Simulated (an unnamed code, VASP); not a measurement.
**One calculation of Au, two programs**

```
Au
1.0
     2.87942    0.00000    0.00000
    -1.43971    2.49365    0.00000
     0.00000    0.00000    4.91012
Au
2
Cartesian
  0.0000 1.6624 1.2275
  1.4397 0.8312 3.6826
```

Alike in both runs: functional r2SCAN; k mesh 12 × 12 × 6; occupations gaussian, width 0.1 eV; no spin polarisation.

The unnamed code relaxed the structure, and its values are those at the end. VASP's run is a single point on that final structure, the one shown.

```csv
,VASP,unnamed code
version,VASP 6.6.1,unnamed code
potentials or method,"VASP PAW PBE potentials, release 64 (Au)","scalar-relativistic, plane waves, PAW"
plane-wave cutoff (eV),520,500
valence electrons in the cell,22,38
```

|  | VASP | unnamed code | unnamed code less VASP |
| --- | --- | --- | --- |
| gap on the k mesh at the Fermi level (eV) | none | none | - |
| pressure (GPa) | 0.3 | 0.0 | -0.26 |

VASP's potentials were made for PBE, not for r2SCAN. A gap of «none» marks a metal or a gap that the smearing closes. VASP's potentials hold 22 valence electrons a cell and the unnamed code's 38, so a difference there can come from the potentials and not from the codes.

Neither program's run includes spin-orbit coupling.

How long it took:

|  | unnamed code | VASP |
| --- | --- | --- |
| wall time | 27 s | not given |
| run on | 1 thread | 1 core |
| processor | Intel Xeon 6975P-C (Granite Rapids) | Intel Xeon 6975P-C (Granite Rapids) |
| launch command | `dft run input.yaml --threads 1 --pin off --max-ram 2560MiB --backend cpu --events-out ev --progress --plain --runs-dir out` | `mpirun -np 1 vasp_std > vasp.out` |

Each run was timed once on a shared host, so it is rough. The unnamed code's time covers its whole relaxation, of 10 steps. The unnamed code was a development build.
